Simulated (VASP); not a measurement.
Wanted: the native input for a VASP 6.6.1 run.

| Property | Result |
| --- | --- |
| Task | relaxation of shape and atoms at fixed volume |
| Functional | r2SCAN |
| Potentials or basis | VASP PAW PBE potentials, release 64 (Hg) |
| Cutoff | 600 eV |
| k mesh | 14 × 14 × 14 |
| Occupations | gaussian, width 0.05 eV |
| Spin | no spin polarisation |
| Dipole correction | no |
| Further INCAR settings | ALGO = Normal; EDIFF = 1e-06; IBRION = 2; EDIFFG = -0.01; NSW = 60; ISIF = 4 |

Crystal: Hg.

```
Hg
1.0
     1.99956    1.15444    1.95492
    -1.99956    1.15444    1.95492
     0.00000   -2.30889    1.95492
Hg
1
Direct
  0.00000 0.00000 0.00000
```

The input as run:

POSCAR

```
Hg
1.0
    1.9995550402      1.1544436407      1.9549178668
   -1.9995550402      1.1544436407      1.9549178668
    0.0000000000     -2.3088872815      1.9549178668
Hg
1
Direct
    0.0000000000      0.0000000000      0.0000000000
```

INCAR.step1

```
SYSTEM = Hg
PREC = Accurate ; ENCUT = 600
ISMEAR = 0 ; SIGMA = 0.05
LREAL = .FALSE. ; LASPH = .TRUE.
NELM = 60 ; GGA = PE
ALGO = Normal ; EDIFF = 1E-4
LWAVE = .TRUE. ; LCHARG = .FALSE.
```

INCAR.step2

```
SYSTEM = Hg
PREC = Accurate ; ENCUT = 600
EDIFF = 1E-6 ; ISMEAR = 0
SIGMA = 0.05 ; LREAL = .FALSE.
LASPH = .TRUE. ; NELM = 60
ALGO = Normal ; ISIF = 4
LWAVE = .FALSE. ; LCHARG = .FALSE.
METAGGA = R2SCAN ; LMIXTAU = .TRUE.
IBRION = 2 ; NSW = 60
EDIFFG = -0.01 ; ISTART = 1
```

KPOINTS

```
regular mesh
0
G
  14 14 14
  0 0 0
```

Potentials or basis: VASP PAW PBE potentials, release 64 (Hg).

Command:

```console
$ cat potpaw_PBE.64/Hg/POTCAR > POTCAR
$ cp INCAR.step1 INCAR
$ mpirun -np 1 vasp_std > vasp.out
$ cp INCAR.step2 INCAR
$ mpirun -np 1 vasp_std > vasp.out
```

It gave:

```yaml
Energy_gained_by_relaxing: 0.6 meV/atom
Ionic_steps: 5
Pressure_after_relaxing: 0.3 GPa
Band_gap_on_the_k_mesh: zero (bands 6 and 7 overlap by 4.41 eV)
```

Caveat: the PAW data sets were made with another functional, which shifts forces and pressure a little; spin-orbit coupling is left out, which moves the levels of the heavy elements.

Run time: 15 min on 1 thread of Oxide Virtual Turin-like Processor (shared host), peak memory 0.2 GiB.
